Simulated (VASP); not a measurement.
# As in VASP: further runs

As is run at these levels: r2SCAN, PBE, PBEsol; tasks: single point.

Program: VASP 6.6.1. These are calculated values, not measurements. Logs are shortened: lines on timing, memory, paths and dates and some standing lists are left out, and cuts for length are marked.

### Step 1. The cell of the first run

The cell holds a slab with vacuum, 2 atoms: a = 3.606 Å, b = 3.606 Å, c = 22.782 Å, α = 90.00°, β = 90.00°, γ = 120.00°.

### Step 2. Single point, r2SCAN

File POSCAR:

```
As
1.0
    3.6055096700      0.0000000000      0.0000000000
   -1.8027548350      3.1224629670      0.0000000000
    0.0000000000      0.0000000000     22.7821770020
As
2
Direct
    0.3333333333      0.6666666667      0.4694698075
    0.6666666667      0.3333333333      0.5305301925
```

File INCAR.step1:

```
SYSTEM = As
PREC = Accurate ; ENCUT = 440
ISMEAR = 0 ; SIGMA = 0.02
LREAL = .False. ; LASPH = .True.
NELM = 120 ; LDIPOL = .True.
IDIPOL = 3 ; DIPOL = 0.5 0.5 0.500
NBANDS = 12 ; GGA = PE
ALGO = Normal ; EDIFF = 1E-5
LWAVE = .True. ; LCHARG = .False.
GGA_COMPAT = .False. ; NELMDL = -8
```

File INCAR.step2:

```
SYSTEM = As
PREC = Accurate ; ENCUT = 440
EDIFF = 1E-6 ; ISMEAR = 0
SIGMA = 0.02 ; LREAL = .False.
LASPH = .True. ; NELM = 120
ALGO = Normal ; ISIF = 2
LWAVE = .False. ; LCHARG = .True.
LDIPOL = .True. ; IDIPOL = 3
DIPOL = 0.5 0.5 0.500 ; METAGGA = R2SCAN
LMIXTAU = .True. ; LELF = .True.
LVHAR = .True. ; LVACPOTAV = .True.
NBANDS = 12 ; ISTART = 1
GGA_COMPAT = .False.
```

File KPOINTS:

```
regular mesh
0
Gamma
  12 12 1
  0 0 0
```

Potentials or basis: VASP PAW PBE potentials, release 64 (As).

Run with:

```console
> cat potpaw_PBE.64/As/POTCAR > POTCAR
> cp INCAR.step1 INCAR
> mpirun -np 1 vasp_std > vasp.out
> cp INCAR.step2 INCAR
> mpirun -np 1 vasp_std > vasp.out
```

OUTCAR:

```text
SYSTEM = As
   PREC = Accurate
   ENCUT = 440
   EDIFF = 1E-6
   ISMEAR = 0
   LREAL = .False.
   LASPH = .True.
   NELM = 120
   ISIF = 2
   METAGGA = R2SCAN
   ISTART = 1

 ion  position               nearest neighbor table
   1  0.333  0.667  0.469-   2 2.50   2 2.50   2 2.50
   2  0.667  0.333  0.531-   1 2.50   1 2.50   1 2.50

  LATTYP: Found a hexagonal cell.
 ALAT       =     3.6055096700
 C/A-ratio  =     6.3187119401

  Lattice vectors:

 A1 = (   3.6055096700,   0.0000000000,   0.0000000000)
 A2 = (  -1.8027548350,   3.1224629670,   0.0000000000)
 A3 = (   0.0000000000,   0.0000000000,  22.7821770020)

Analysis of symmetry for initial positions (statically):
=====================================================================
 Subroutine PRICEL returns:
 Original cell was already a primitive cell.

 Routine SETGRP: Setting up the symmetry group for a
 hexagonal supercell.

 Subroutine GETGRP returns: Found 12 space group operations
 (whereof 12 operations were pure point group operations)
 out of a pool of 24 trial point group operations.

The static configuration has the point symmetry D_3d.

Analysis of symmetry for dynamics (positions and initial velocities):
=====================================================================
 Subroutine PRICEL returns:
 Original cell was already a primitive cell.

 Routine SETGRP: Setting up the symmetry group for a
 hexagonal supercell.

 Subroutine GETGRP returns: Found 12 space group operations
 (whereof 12 operations were pure point group operations)
 out of a pool of 24 trial point group operations.

The dynamic configuration has the point symmetry D_3d.

 Subroutine INISYM returns: Found 12 space group operations
 (whereof 12 operations are pure point group operations),
 and found     1 'primitive' translations

----------------------------------------------------------------------------------------

                                     Primitive cell

  volume of cell :     256.4834

  direct lattice vectors                    reciprocal lattice vectors
     3.605509670  0.000000000  0.000000000     0.277353299  0.160130002  0.000000000
    -1.802754835  3.122462967  0.000000000     0.000000000  0.320260003  0.000000000
     0.000000000  0.000000000 22.782177002     0.000000000  0.000000000  0.043893961

  length of vectors
     3.605509670  3.605509669 22.782177002     0.320260003  0.320260003  0.043893961
[... 86 lines left out ...]
   NELECT =      10.0000    total number of electrons
   NUPDOWN=      -1.0000    fix difference up-down
   EMIN   =  10.00;   EMAX   =-10.00  energy-range for DOS
   EFERMI =   0.00;   METHOD = LEGACY
   ISMEAR =     0;   SIGMA  =   0.02  broadening in eV -4-tet -1-fermi 0-gaus
   EFERMI_NEDOS =   21; number of points for ismear=-14 and -15
   IALGO  =     38    algorithm
   IMIX   =      4    mixing-type and parameters
     AMIX     =   0.40;   BMIX     =  1.00
     AMIX_MAG =   1.60;   BMIX_MAG =  1.00
  volume/ion in A,a.u.               =     128.24       865.42
  Fermi-wavevector in a.u.,A,eV,Ry     =   0.555122  1.049028  4.192777  0.308160
  Thomas-Fermi vector in A             =   1.588723
   LORBIT       =      0    0 simple, 1 ext, 2 COOP (PROOUT), +10 PAW based schemes
   METAGGA = R2SCAN    functional components
   LHFCALC =     F    Hartree Fock is set to
   AEXX    =    0.0000 exact exchange contribution
   IVDW    =     0    specifies the selected vdW correction
   LEPSILON=     F    determine dielectric tensor
   LRPA    =     F    only Hartree local field effects (RPA)
 non-spin polarized calculation
 Gauss-broadening in eV      SIGMA  =   0.02
  energy-cutoff  :      440.00
  volume of cell :      256.48
 maximum number of plane-waves:      5408
 NGX is ok and might be reduce to    28

 number of electron      10.0000001 magnetization

 dipolmoment           0.000000      0.000000     -0.000000 electrons x Angstroem

 Free energy of the ion-electron system (eV)
  ---------------------------------------------------
  ext. energy  EPLUGINS =         0.00000000
  ---------------------------------------------------
  free energy    TOTEN  =       -29.37424223 eV

  energy without entropy =      -29.37424223  energy(sigma->0) =      -29.37424223

 E-fermi :  -3.9153     XC(G=0):  -2.2227

 val. band max:       -4.0214239427   @ k =   0.0000   0.0000   0.0000
 cond. band min:      -2.0781735754   @ k =   0.3333  -0.0000   0.0000
 fundamental gap:      1.9432503674
 Fermi energy:        -3.9152777427

 k-point     1 :       0.0000    0.0000    0.0000
  band No.  band energies     occupation
      1     -18.0221      2.00000
      2     -11.3445      2.00000
      3      -4.4990      2.00000
      4      -4.0214      2.00000
      5      -4.0214      2.00000
      6      -1.6317      0.00000
      7      -0.2796      0.00000
      8      -0.2796      0.00000
      9       1.5230      0.00000
     10       1.6203      0.00000
     11       2.1660      0.00000
     12       2.5354      0.00000
[... 256 lines left out ...]
 k-point    19 :       0.3333    0.3333    0.0000
  band No.  band energies     occupation
      1     -14.2956      2.00000
      2     -14.2956      2.00000
      3      -8.4828      2.00000
      4      -6.0253      2.00000
      5      -6.0253      2.00000
      6      -1.6981      0.00000
      7       0.9724      0.00000
      8       0.9724      0.00000
      9       4.7937      0.00000
     10       5.6303      0.00000
     11       5.6303      0.00000
     12       6.3877      0.00000

------------------------ aborting loop because EDIFF is reached ----------------------------------------

  FORCE on cell =-STRESS in cart. coord.  units (eV):
  Direction    XX          YY          ZZ          XY          YZ          ZX
  --------------------------------------------------------------------------------------
  -------------------------------------------------------------------------------------
  Total       -0.5694247     -0.5694247     -0.4766298      0.0000000     -0.0000000      0.0000000
  in kB       -3.5570316     -3.5570316     -2.9773687      0.0000000     -0.0000000      0.0000000
  external PRESSURE =      -3.3638106 kB  Pullay stress =       0.0000000 kB

 VOLUME and BASIS-vectors are now :
 -----------------------------------------------------------------------------
  energy-cutoff  :      440.00
  volume of cell :      256.48
      direct lattice vectors                 reciprocal lattice vectors
     3.605509670  0.000000000  0.000000000     0.277353299  0.160130002  0.000000000
    -1.802754835  3.122462967  0.000000000     0.000000000  0.320260003  0.000000000
     0.000000000  0.000000000 22.782177002     0.000000000  0.000000000  0.043893961

 POSITION                                       TOTAL-FORCE (eV/Angst)
 -----------------------------------------------------------------------------------
     -0.00000      2.08164     10.69554         0.000000     -0.000000      0.334918
      1.80275      1.04082     12.08663        -0.000000      0.000000     -0.334918
 -----------------------------------------------------------------------------------
    total drift:                                0.000000     -0.000000     -0.000000

  FREE ENERGIE OF THE ION-ELECTRON SYSTEM (eV)
  ---------------------------------------------------
  free  energy   TOTEN  =       -29.3742422263 eV

  energy  without entropy=      -29.3742422263  energy(sigma->0) =      -29.37424223

 vacuum level on the upper side and lower side of the slab         1.647         1.647
```

OUTCAR.step1:

```text
SYSTEM = As
   PREC = Accurate
   ENCUT = 440
   ISMEAR = 0
   LREAL = .False.
   LASPH = .True.
   NELM = 120
   GGA = PE
[... 505 lines left out ...]
     -0.00000      2.08164     10.69554        -0.000000     -0.000000     -0.084108
      1.80275      1.04082     12.08663         0.000000      0.000000      0.084108
 -----------------------------------------------------------------------------------
    total drift:                                0.000000     -0.000000     -0.000000

  FREE ENERGIE OF THE ION-ELECTRON SYSTEM (eV)
  ---------------------------------------------------
  free  energy   TOTEN  =        -9.3331493893 eV

  energy  without entropy=       -9.3331493893  energy(sigma->0) =       -9.33314939

 vacuum level on the upper side and lower side of the slab         1.644         1.644
```

OSZICAR.step1:

```text
N       E                     dE             d eps       ncg     rms          rms(c)
DAV:   1     0.575841078535E+02    0.57584E+02   -0.25959E+03   456   0.471E+02
DAV:   2    -0.312329039152E+01   -0.60707E+02   -0.53574E+02   716   0.880E+01
DAV:   3    -0.930204533205E+01   -0.61788E+01   -0.61580E+01   624   0.362E+01
DAV:   4    -0.939315505955E+01   -0.91110E-01   -0.91092E-01   588   0.514E+00
DAV:   5    -0.939392793102E+01   -0.77287E-03   -0.77286E-03   620   0.477E-01
DAV:   6    -0.939393415640E+01   -0.62254E-05   -0.62254E-05   628   0.400E-02
DAV:   7    -0.939393420772E+01   -0.51321E-07   -0.51268E-07   624   0.289E-03
DAV:   8    -0.939393420812E+01   -0.40268E-09   -0.40493E-09   388   0.254E-04    0.327E+00
DAV:   9    -0.935519200258E+01    0.38742E-01   -0.18733E-02   536   0.663E-01    0.195E+00
DAV:  10    -0.933304302052E+01    0.22149E-01   -0.40442E-02   560   0.981E-01    0.120E-01
DAV:  11    -0.933304612533E+01   -0.31048E-05   -0.13514E-03   600   0.178E-01    0.415E-02
DAV:  12    -0.933286288452E+01    0.18324E-03   -0.20622E-04   640   0.735E-02    0.216E-02
DAV:  13    -0.933282867190E+01    0.34213E-04   -0.62307E-05   552   0.307E-02    0.931E-03
DAV:  14    -0.933284760652E+01   -0.18935E-04   -0.15438E-05   640   0.147E-02    0.687E-03
DAV:  15    -0.933299990853E+01   -0.15230E-03   -0.49898E-05   568   0.233E-02    0.328E-03
DAV:  16    -0.933306992994E+01   -0.70021E-04   -0.25023E-06   612   0.696E-03    0.169E-03
DAV:  17    -0.933313095941E+01   -0.61029E-04   -0.12632E-06   568   0.416E-03    0.110E-03
DAV:  18    -0.933314282084E+01   -0.11861E-04   -0.17849E-07   476   0.126E-03    0.352E-04
DAV:  19    -0.933314938927E+01   -0.65684E-05   -0.18385E-07   492   0.119E-03
   1 F= -.93331494E+01 E0= -.93331494E+01  d E =-.137133E-13
```

Wall time 3.8 min (1 thread of Intel Xeon 8481C, shared host); peak memory 0.39 GiB.

Results:

```
Free energy            : -29.3742 eV
Largest force          : 0.335 eV/Å
Band gap on the k mesh : 1.94 eV (least direct gap 2.39 eV)
```

Forces on the atoms (eV/Å):
```
As   0.000  0.000  0.335
As   0.000  0.000 -0.335
```

Levels at points of the mesh, in eV from the valence-band top:
```tsv
k point	band 1	band 2	band 3	band 4	band 5	band 6	band 7	band 8	band 9	band 10
(0.00, 0.00, 0.00)	-14.00	-7.32	-0.48	0.00	0.00	2.39	3.74	3.74	5.54	5.64
(0.50, 0.00, 0.00)	-11.45	-9.39	-3.45	-1.95	-1.54	2.31	3.51	4.84	6.92	9.16
```

Caveat: the PAW data sets were made with another functional, which shifts forces and pressure a little.

### Step 3. Single point, PBE

This run uses another cell than the first one.

File INCAR:

```
SYSTEM = As
ALGO     = Normal         ! electronic algorithm
DIPOL    = 0.5 0.5 0.500
EDIFF    = 1E-6           ! SCF threshold, eV
ENCUT    = 400            ! plane-wave cutoff, eV
GGA      = PE             ! functional
GGA_COMPAT= .FALSE.      
IDIPOL   = 3            
ISIF     = 2              ! what is computed and relaxed
ISMEAR   = 0              ! smearing method
LASPH    = .TRUE.         ! aspherical terms in the spheres
LCHARG   = .FALSE.        ! write CHGCAR
LDIPOL   = .TRUE.       
LREAL    = .FALSE.        ! projectors in reciprocal space
LWAVE    = .FALSE.        ! write WAVECAR
NBANDS   = 12             ! bands
NELM     = 120            ! most SCF steps
NELMDL   = -8           
PREC     = Accurate       ! precision mode
SIGMA    = 0.02           ! smearing width, eV
```

File KPOINTS:

```
k-points
0
G
  12 12 1
  0 0 0
```

File POSCAR:

```
As
1.0
    3.7615937970      0.0000000000      0.0000000000
   -1.8807968990      3.2576357870      0.0000000000
    0.0000000000      0.0000000000     22.7024271000
As
2
Direct
    0.3333333333      0.6666666667      0.4702407689
    0.6666666667      0.3333333333      0.5297592311
```

Potentials or basis: VASP PAW PBE potentials, release 64 (As).

Run with:

```console
> cat potpaw_PBE.64/As/POTCAR > POTCAR
> mpirun -np 1 vasp_std > vasp.out
```

Wall time 61 s (1 thread of Intel Xeon 8481C, shared host); peak memory 0.31 GiB.

It converged, with:

```
Free energy            : -9.2621 eV
Largest force          : 0.066 eV/Å
Band gap on the k mesh : 1.28 eV (least direct gap 1.34 eV)
```

Forces in eV/Å, atoms in the order of the input:
```
As   0.000  0.000 -0.066
As   0.000  0.000  0.066
```

Levels at points of the mesh, in eV from the valence-band top:
| k point | band 1 | band 2 | band 3 | band 4 | band 5 | band 6 | band 7 | band 8 | band 9 | band 10 |
| --- | --- | --- | --- | --- | --- | --- | --- | --- | --- | --- |
| (0.00, 0.00, 0.00) | -12.87 | -6.85 | -0.29 | -0.29 | -0.05 | 1.28 | 3.21 | 3.21 | 5.06 | 5.24 |
| (0.50, 0.00, 0.00) | -10.76 | -8.94 | -3.01 | -1.90 | -1.20 | 1.87 | 3.46 | 4.40 | 6.53 | 8.17 |

### Step 4. Single point, PBEsol

This run uses another cell than the first one.

File INCAR:

```
SYSTEM = As
PREC = Accurate
ENCUT = 400
EDIFF = 1E-6
ISMEAR = 0
SIGMA = 0.02
LREAL = .False.
LASPH = .True.
NELM = 120
ALGO = Normal
ISIF = 2
LWAVE = .False.
LCHARG = .False.
LDIPOL = .True.
IDIPOL = 3
DIPOL = 0.5 0.5 0.429
GGA = PS
NBANDS = 12
GGA_COMPAT = .False.
NELMDL = -8
```

File KPOINTS:

```
regular mesh
0
Gamma
  12 12 1
  0 0 0
```

File POSCAR:

```
As
1.0
    3.5439013443      0.0000000000      0.0000000000
   -1.7719506722      3.0691085927      0.0000000000
    0.0000000000      0.0000000000     26.5821769978
As
2
Direct
    0.3333333333      0.6666666667      0.4023843410
    0.6666666667      0.3333333333      0.4546627325
```

Run with:

```console
> cat potpaw_PBE.64/As/POTCAR > POTCAR
> mpirun -np 1 vasp_std > vasp.out
```

Wall time 49 s (1 thread of Intel Xeon 8481C, shared host); peak memory 0.3 GiB.

Results (log left out):

| Item | Value |
| --- | --- |
| Free energy | -10.0110 eV |
| Largest force | 0.114 eV/Å |
| Band gap on the k mesh | 1.48 eV (least direct gap 2.08 eV) |

Forces in eV/Å, atoms in the order of the input:
```
As   0.000  0.000 -0.114
As   0.000  0.000  0.114
```

Levels at points of the mesh, in eV from the valence-band top:
```tsv
k point	band 3	band 4	band 5	band 6	band 7	band 8
(0.00, 0.00, 0.00)	-0.74	0.00	0.00	2.08	3.55	3.55
(0.50, 0.00, 0.00)	-3.62	-2.00	-1.75	1.86	3.02	4.57
```

Caveat: the PAW data sets were made with another functional, which shifts forces and pressure a little.

(Part 1 of 2 ends here.)
